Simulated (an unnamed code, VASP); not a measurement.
# One calculation of Ag, two programs

```
Ag
1.0
     0.00000    2.84133    2.84133
     2.84133    0.00000    2.84133
     2.84133    2.84133    0.00000
Ag
2
Direct
  0.12500 0.12500 0.12500
  0.87500 0.87500 0.87500
```

Alike in both runs: task single point; functional LDA; k mesh 10 × 10 × 10; occupations fermi-dirac, width 0.1 eV; no spin polarisation.

|  | VASP | unnamed code |
| --- | --- | --- |
| version | VASP 6.6.1 | unnamed code |
| potentials or method | VASP PAW LDA potentials, release 64 (Ag), cutoff 520 eV | plane waves (420 eV) with PAW, scalar-relativistic |
| valence electrons in the cell | 22 | 38 |

|  | VASP | unnamed code | unnamed code less VASP |
| --- | --- | --- | --- |
| pressure (GPa) | 9.4 | 9.5 | +0.06 |

LDA's correlation is that of Perdew and Zunger in VASP and of Perdew and Wang (1992) in the unnamed code. VASP's potentials hold 22 valence electrons a cell and the unnamed code's 38, so a difference there can come from the potentials and not from the codes.
